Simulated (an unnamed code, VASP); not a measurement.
# NbC: VASP beside the unnamed code

INCAR

```
PREC = Accurate ; ENCUT = 600
EDIFF = 1E-6 ; ISMEAR = -1
SIGMA = 0.05 ; LREAL = F
LASPH = T ; NELM = 120
ALGO = Normal ; ISIF = 2
LWAVE = F ; LCHARG = F
GGA = RE ; NBANDS = 16
GGA_COMPAT = F
```

Contents of KPOINTS:

```
regular mesh
0
Gamma
  10 10 10
```

Contents of POSCAR:

```
NbC
1.0
    0.0000000000      2.2345500000      2.2345500000
    2.2345500000      0.0000000000      2.2345500000
    2.2345500000      2.2345500000      0.0000000000
Nb C
1 1
Direct
    0.0000000000      0.0000000000      0.0000000000
    0.5000000000      0.5000000000      0.5000000000
```

Contents of input.yaml:

```yaml
crystal:
  lattice:
    - [0.0, 2.23455, 2.23455]
    - [2.23455, 0.0, 2.23455]
    - [2.23455, 2.23455, 0.0]
  atoms:
    - { symbol: Nb, position: [0.0, 0.0, 0.0] }
    - { symbol: C, position: [0.5, 0.5, 0.5] }
kpoints:
  mp_grid: { grid: [10, 10, 10] }
  band_path:
    path:
      - [0.0, 0.0, 0.0]
      - [0.5, 0.0, 0.5]
      - [0.5, 0.25, 0.75]
      - [0.375, 0.375, 0.75]
      - [0.0, 0.0, 0.0]
      - [0.5, 0.5, 0.5]
      - [0.625, 0.25, 0.625]
      - [0.5, 0.25, 0.75]
    npoints: 8
scf:
  occupations: { method: fermi_dirac, width: 0.05 }
hamiltonian:
  xc: revpbe
  pseudopotentials: { kind: all_electron, lapw: { basis_error: 0.001 } }
output:
  forces: true
  stress: true
  eigenvalues: true
```

Alike in both runs: functional revPBE; k mesh 10 × 10 × 10; occupations fermi-dirac, width 0.05 eV; no spin polarisation.

```csv
,VASP,unnamed code
version,VASP 6.6.1,unnamed code
potentials or method,"VASP PAW PBE potentials, release 64 (Nb_sv, C), cutoff 600 eV","all-electron LAPW, scalar-relativistic"
task,single point,band structure
```

|  | VASP | unnamed code | unnamed code less VASP |
| --- | --- | --- | --- |
| gap on the k mesh at the Fermi level (eV) | none | none | - |
| pressure (GPa) | 5.2 | 5.9 | +0.69 |

VASP's potentials were made for PBE, not for revPBE. A gap of «none» marks a metal or a gap that the smearing closes. The unnamed code ran all-electron here, and VASP with PAW potentials.

Time and hardware:

- unnamed code: 12 s of wall time on 1 thread of an Arm Neoverse V1, started by `dft run input.yaml --threads 1 --pin off --max-ram 3072MiB --backend cpu --events-out ev --progress --plain --runs-dir out`.

Each run was timed once on a host shared with other jobs, which can slow it. A time includes anything else that the run computed. The unnamed code was a development build.
